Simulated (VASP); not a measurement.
# ZnS in VASP: single point with PBE+D3(BJ)

Aim: the single point of ZnS with PBE+D3(BJ).

Everything below comes from runs of VASP 6.6.1. Logs are shortened: lines on timing, memory, paths and dates and some standing lists are left out, and cuts for length are marked.

## (1) The cell of the first run

The typed cell holds 6 atoms: a = 3.748 Å, b = 3.748 Å, c = 8.646 Å, α = 90.00°, β = 90.00°, γ = 120.00°.

## (2) Single point, PBE+D3(BJ)

File INCAR:

```
PREC = Accurate ; ENCUT = 520
EDIFF = 1E-6 ; ISMEAR = 0
SIGMA = 0.02 ; LREAL = F
LASPH = T ; NELM = 60
ALGO = Normal ; ISIF = 2
LWAVE = F ; LCHARG = F
GGA = PE ; IVDW = 12
NBANDS = 36
```

File KPOINTS:

```
Automatic mesh
0
Gamma
  12 12 4
```

File POSCAR:

```
ZnS
1.0
    3.7478207557      0.0000000000      0.0000000000
   -1.8739103779      3.2457079832      0.0000000000
    0.0000000000      0.0000000000      8.6459972353
Zn S
3 3
Direct
    0.5000752509      0.5000752509      0.0000000000
    0.4999247491      0.0000000000      0.6666666667
    0.0000000000      0.4999247491      0.3333333333
    0.5000301848      0.5000301848      0.5000000000
    0.4999698152      0.0000000000      0.1666666667
    0.0000000000      0.4999698152      0.8333333333
```

Potentials or basis: VASP PAW PBE potentials, release 64 (Zn, S).

The run is started by

```
$ cat potpaw_PBE.64/Zn/POTCAR potpaw_PBE.64/S/POTCAR > POTCAR
$ mpirun -np 1 vasp_std > vasp.out
```

OUTCAR:

```text
PREC = Accurate
   ENCUT = 520
   EDIFF = 1E-6
   ISMEAR = 0
   LREAL = F
   LASPH = T
   NELM = 60
   ISIF = 2
   GGA = PE
   IVDW = 12
 IVDW          = 12

 ion  position               nearest neighbor table
   1  0.500  0.500  0.000-   5 2.36   6 2.36   5 2.36   6 2.36
   2  0.500  0.000  0.667-   6 2.36   4 2.36   6 2.36   4 2.36
   3  0.000  0.500  0.333-   5 2.36   4 2.36   5 2.36   4 2.36
   4  0.500  0.500  0.500-   2 2.36   3 2.36   2 2.36   3 2.36
   5  0.500  0.000  0.167-   3 2.36   1 2.36   3 2.36   1 2.36
   6  0.000  0.500  0.833-   2 2.36   1 2.36   2 2.36   1 2.36

  LATTYP: Found a hexagonal cell.
 ALAT       =     3.7478207557
 C/A-ratio  =     2.3069398989

  Lattice vectors:

 A1 = (   3.7478207557,   0.0000000000,   0.0000000000)
 A2 = (  -1.8739103779,   3.2457079832,   0.0000000000)
 A3 = (   0.0000000000,   0.0000000000,   8.6459972353)

Analysis of symmetry for initial positions (statically):
=====================================================================
 Subroutine PRICEL returns:
 Original cell was already a primitive cell.

 Routine SETGRP: Setting up the symmetry group for a
 hexagonal supercell.

 Subroutine GETGRP returns: Found  6 space group operations
 (whereof  2 operations were pure point group operations)
 out of a pool of 24 trial point group operations.

The static configuration has the point symmetry C_2 .
 The point group associated with its full space group is D_3 .

Analysis of symmetry for dynamics (positions and initial velocities):
=====================================================================
 Subroutine PRICEL returns:
 Original cell was already a primitive cell.

 Routine SETGRP: Setting up the symmetry group for a
 hexagonal supercell.

 Subroutine GETGRP returns: Found  6 space group operations
 (whereof  2 operations were pure point group operations)
 out of a pool of 24 trial point group operations.

The dynamic configuration has the point symmetry C_2 .
 The point group associated with its full space group is D_3 .

 Subroutine INISYM returns: Found  6 space group operations
 (whereof  2 operations are pure point group operations),
 and found     1 'primitive' translations

----------------------------------------------------------------------------------------

                                     Primitive cell

  volume of cell :     105.1728

  direct lattice vectors                    reciprocal lattice vectors
     3.747820756  0.000000000  0.000000000     0.266821725  0.154049595  0.000000000
    -1.873910378  3.245707983  0.000000000     0.000000000  0.308099190  0.000000000
     0.000000000  0.000000000  8.645997235     0.000000000  0.000000000  0.115660458

  length of vectors
     3.747820756  3.747820756  8.645997235     0.308099190  0.308099190  0.115660458

  position of ions in fractional coordinates (direct lattice)
     0.500075251  0.500075251  0.000000000
     0.499924749  0.000000000  0.666666667
     0.000000000  0.499924749  0.333333333
     0.500030185  0.500030185  0.500000000
     0.499969815  0.000000000  0.166666667
     0.000000000  0.499969815  0.833333333

  ion indices of the primitive-cell ions
   primitive index   ion index
                 1           1
                 2           2
                 3           3
                 4           4
                 5           5
                 6           6

----------------------------------------------------------------------------------------

 KPOINTS: Automatic mesh

Automatic generation of k-mesh.
 Grid dimensions read from file:
 generate k-points for:   12   12    4

 Generating k-lattice:

  Cartesian coordinates                     Fractional coordinates (reciprocal lattice)
     0.022235144  0.012837466  0.000000000     0.083333333  0.000000000  0.000000000
     0.000000000  0.025674932  0.000000000     0.000000000  0.083333333  0.000000000
     0.000000000  0.000000000  0.028915114     0.000000000  0.000000000  0.250000000

  Length of vectors
     0.025674932  0.025674932  0.028915114

  Shift w.r.t. Gamma in fractional coordinates (k-lattice)
     0.000000000  0.000000000  0.000000000

 Subroutine IBZKPT returns following result:
 ===========================================

 Found     69 irreducible k-points:

 Following reciprocal coordinates:
            Coordinates               Weight
  0.000000  0.000000  0.000000      1.000000
  0.083333 -0.000000  0.000000      6.000000
  0.166667  0.000000  0.000000      6.000000
  0.250000  0.000000  0.000000      6.000000
  0.333333 -0.000000  0.000000      6.000000
  0.416667 -0.000000  0.000000      6.000000
[... 16 lines left out ...]
  0.166667  0.000000  0.250000      6.000000
  0.000000  0.166667  0.250000      6.000000
 [... further k-points ...]
   k-points           NKPTS =     69   k-points in BZ     NKDIM =     69   number of bands    NBANDS=     36
   number of dos      NEDOS =    301   number of ions     NIONS =      6
   total plane-waves  NPLWV =  50176
   dimension x,y,z NGX =    28 NGY =   28 NGZ =   64
   dimension x,y,z NGXF=    56 NGYF=   56 NGZF=  128
   ions per type =               3   3
   NGX,Y,Z   is equivalent  to a cutoff of  12.42, 12.42, 12.31 a.u.
   NGXF,Y,Z  is equivalent  to a cutoff of  24.84, 24.84, 24.61 a.u.
 SYSTEM =  unknown system
   PREC   = accura    normal or accurate (medium, high low for compatibility)
   ISTART =      0    job   : 0-new  1-cont  2-samecut
   ICHARG =      2    charge: 1-file 2-atom 10-const
   ISPIN  =      1    spin polarized calculation?
   LNONCOLLINEAR =      F non collinear calculations
   LSORBIT =      F    spin-orbit coupling
   LASPH  =      T    aspherical Exc in radial PAW
   ENCUT  =  520.0 eV  38.22 Ry    6.18 a.u.   6.97  6.97 16.08*2*pi/ulx,y,z
   NELM   =     60;   NELMIN=  2; NELMDL= -5     # of ELM steps
   EDIFF  = 0.1E-05   stopping-criterion for ELM
   LREAL  =      F    real-space projection
   EDIFFG = 0.1E-04   stopping-criterion for IOM
   NSW    =      0    number of steps for IOM
   IBRION =     -1    ionic relax: 0-MD 1-quasi-New 2-CG
   NFREE  =      0    steps in history (QN), initial steepest desc. (CG)
   ISIF   =      2    stress and relaxation
   ISYM   =      2    0-nonsym 1-usesym 2-fastsym
   POTIM  = 0.5000    time-step for ionic-motion
   TEBEG  =    0.0;   TEEND  =   0.0 temperature during run
   PSTRESS=    0.0 pullay stress
   NELECT =      54.0000    total number of electrons
   NUPDOWN=      -1.0000    fix difference up-down
   EMIN   =  10.00;   EMAX   =-10.00  energy-range for DOS
   EFERMI =   0.00;   METHOD = LEGACY
   ISMEAR =     0;   SIGMA  =   0.02  broadening in eV -4-tet -1-fermi 0-gaus
   EFERMI_NEDOS =   21; number of points for ismear=-14 and -15
   IALGO  =     38    algorithm
   IMIX   =      4    mixing-type and parameters
     AMIX     =   0.40;   BMIX     =  1.00
     AMIX_MAG =   1.60;   BMIX_MAG =  1.00
  volume/ion in A,a.u.               =      17.53       118.29
  Fermi-wavevector in a.u.,A,eV,Ry     =   1.310906  2.477254 23.381275  1.718475
  Thomas-Fermi vector in A             =   2.441404
   LORBIT       =      0    0 simple, 1 ext, 2 COOP (PROOUT), +10 PAW based schemes
   GGA     = PE    functional components
   LHFCALC =     F    Hartree Fock is set to
   AEXX    =    0.0000 exact exchange contribution
   IVDW    =    12    specifies the selected vdW correction
   LEPSILON=     F    determine dielectric tensor
   LRPA    =     F    only Hartree local field effects (RPA)
 non-spin polarized calculation
 Gauss-broadening in eV      SIGMA  =   0.02
  energy-cutoff  :      520.00
  volume of cell :      105.17
 maximum number of plane-waves:      2868
   NGX = 13   NGY = 13   NGZ = 33

 number of electron      54.0000027 magnetization

 Free energy of the ion-electron system (eV)
  ---------------------------------------------------
  ext. energy  EPLUGINS =         0.00000000
  ---------------------------------------------------
  free energy    TOTEN  =       -19.38618178 eV

  energy without entropy =      -19.38618178  energy(sigma->0) =      -19.38618178

 E-fermi :   3.5267     XC(G=0): -10.4033

 val. band max:        3.3813111394   @ k =   0.0000   0.0000   0.5000
 cond. band min:       4.9865894352   @ k =   0.0000   0.0000   0.0000
 fundamental gap:      1.6052782958
 Fermi energy:         3.5267215605

 k-point     1 :       0.0000    0.0000    0.0000
  band No.  band energies     occupation
      1     -10.4289      2.00000
      2      -9.3318      2.00000
      3      -9.3318      2.00000
      4      -3.4520      2.00000
      5      -3.4520      2.00000
      6      -3.4058      2.00000
[... 28 lines left out ...]
     35      11.2684      0.00000
     36      11.7601      0.00000

 k-point     2 :       0.0833   -0.0000    0.0000
  band No.  band energies     occupation
      1     -10.3715      2.00000
      2      -9.2988      2.00000
      3      -9.2962      2.00000
      4      -3.4653      2.00000
      5      -3.4538      2.00000
      6      -3.3851      2.00000
[... 28 lines left out ...]
     35      11.3482      0.00000
     36      11.4035      0.00000

 k-point     3 :       0.1667    0.0000    0.0000
  band No.  band energies     occupation
      1     -10.2058      2.00000
      2      -9.2064      2.00000
      3      -9.1984      2.00000
      4      -3.4840      2.00000
      5      -3.4325      2.00000
      6      -3.3520      2.00000
[... 28 lines left out ...]
     35      10.6002      0.00000
     36      11.4563      0.00000
[... 742 lines left out ...]
 k-point    23 :       0.1667    0.0000    0.2500
  band No.  band energies     occupation
      1     -10.1300      2.00000
      2      -9.5815      2.00000
      3      -8.8805      2.00000
      4      -3.5486      2.00000
      5      -3.5036      2.00000
      6      -3.2957      2.00000
[... 28 lines left out ...]
     35      10.9367      0.00000
     36      11.3834      0.00000

 k-point    24 :       0.0000    0.1667    0.2500
  band No.  band energies     occupation
      1     -10.1300      2.00000
      2      -9.5815      2.00000
      3      -8.8804      2.00000
      4      -3.5487      2.00000
      5      -3.5034      2.00000
      6      -3.2958      2.00000
[... 28 lines left out ...]
     35      10.9373      0.00000
     36      11.3838      0.00000

 [... further k-points ...]

------------------------ aborting loop because EDIFF is reached ----------------------------------------

 Edisp (eV)   -2.10109

 E8    (eV) :    -0.8279

  FORCE on cell =-STRESS in cart. coord.  units (eV):
  Direction    XX          YY          ZZ          XY          YZ          ZX
  --------------------------------------------------------------------------------------
  -------------------------------------------------------------------------------------
  Total       0.11176     0.11176     0.12677    -0.00000     0.00000     0.00000
  in kB       1.70260     1.70260     1.93114    -0.00000     0.00000     0.00000
  external pressure =        1.78 kB  Pullay stress =        0.00 kB

 VOLUME and BASIS-vectors are now :
 -----------------------------------------------------------------------------
  energy-cutoff  :      520.00
  volume of cell :      105.17
      direct lattice vectors                 reciprocal lattice vectors
     3.747820756  0.000000000  0.000000000     0.266821725  0.154049595  0.000000000
    -1.873910378  3.245707983  0.000000000     0.000000000  0.308099190  0.000000000
     0.000000000  0.000000000  8.645997235     0.000000000  0.000000000  0.115660458

 POSITION                                       TOTAL-FORCE (eV/Angst)
 -----------------------------------------------------------------------------------
      0.93710      1.62310      0.00000        -0.000112     -0.000193      0.000000
      1.87363      0.00000      5.76400         0.000223      0.000000      0.000000
     -0.93681      1.62261      2.88200        -0.000112      0.000193     -0.000000
      0.93701      1.62295      4.32300        -0.000047     -0.000081      0.000000
      1.87380      0.00000      1.44100         0.000094      0.000000      0.000000
     -0.93690      1.62276      7.20500        -0.000047      0.000081      0.000000
 -----------------------------------------------------------------------------------
    total drift:                               -0.000002     -0.000003     -0.000000

  FREE ENERGIE OF THE ION-ELECTRON SYSTEM (eV)
  ---------------------------------------------------
  free  energy   TOTEN  =       -21.4872720865 eV

  energy  without entropy=      -21.4872720865  energy(sigma->0) =      -21.48727209
```

It took 3.5 min on 1 thread of Intel Xeon Platinum 8259CL at 2.50GHz (Skylake/Cascade Lake), shared host; peak memory 0.35 GiB.

Results:

| Item | Value |
| --- | --- |
| Free energy | -21.4873 eV |
| Pressure | 0.2 GPa |
| Band gap on the k mesh | 1.61 eV (least direct gap 1.80 eV) |
| Dispersion energy per atom | -0.350 eV |
